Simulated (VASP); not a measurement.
A run of VASP 6.6.1 is set up as follows.

The input INCAR:

```
SYSTEM = Si3Sn
PREC = Accurate
ENCUT = 520
EDIFF = 1E-7
ISMEAR = 0
SIGMA = 0.01
LREAL = .False.
LASPH = .True.
NELM = 80
ALGO = Normal
ISIF = 2
LWAVE = .False.
LCHARG = .False.
GGA = PE
NBANDS = 21
```

File KPOINTS:

```
regular mesh
0
Gamma
  6 6 6
  0 0 0
```

File POSCAR:

```
Si3Sn
1.0
    2.0152858048      1.1635258019      6.6144843000
   -2.0152858048      1.1635258019      6.6144843000
    0.0000000000     -2.3270516038      6.6144843000
Si Sn
3 1
Direct
    1.0062959830      0.0062959830      0.0062959830
    0.4929565799      0.4929565799      0.4929565799
    0.3753514301      0.3753514301      0.3753514301
    0.8753960070      0.8753960070      0.8753960070
```

Potentials or basis: VASP PAW PBE potentials, release 64 (Si, Sn_d).

Run with:

```bash
$ cat potpaw_PBE.64/Si/POTCAR potpaw_PBE.64/Sn_d/POTCAR > POTCAR
$ mpirun -np 1 vasp_std > vasp.out
```

Q: Predict the band gap on the k mesh.

A: 0.17 eV (least direct gap 0.39 eV).

Q: What does it give for the largest force?

A: 0.067 eV/Å.

Q: What does it give for the pressure?

A: 2.2 GPa.

Forces on the atoms (eV/Å):
```
Si   0.000  0.000  0.027
Si   0.000  0.000 -0.017
Si   0.000  0.000 -0.067
Sn   0.000  0.000  0.056
```

Caveat: spin-orbit coupling is left out, which moves the levels of the heavy elements. A k mesh can miss the band edges.

Cost: the PBE single point behind this (4 atoms in its input) took 4.8 min (wall time) on one MPI rank of Intel Xeon 8259CL. The host was shared with other jobs, which can slow a run.
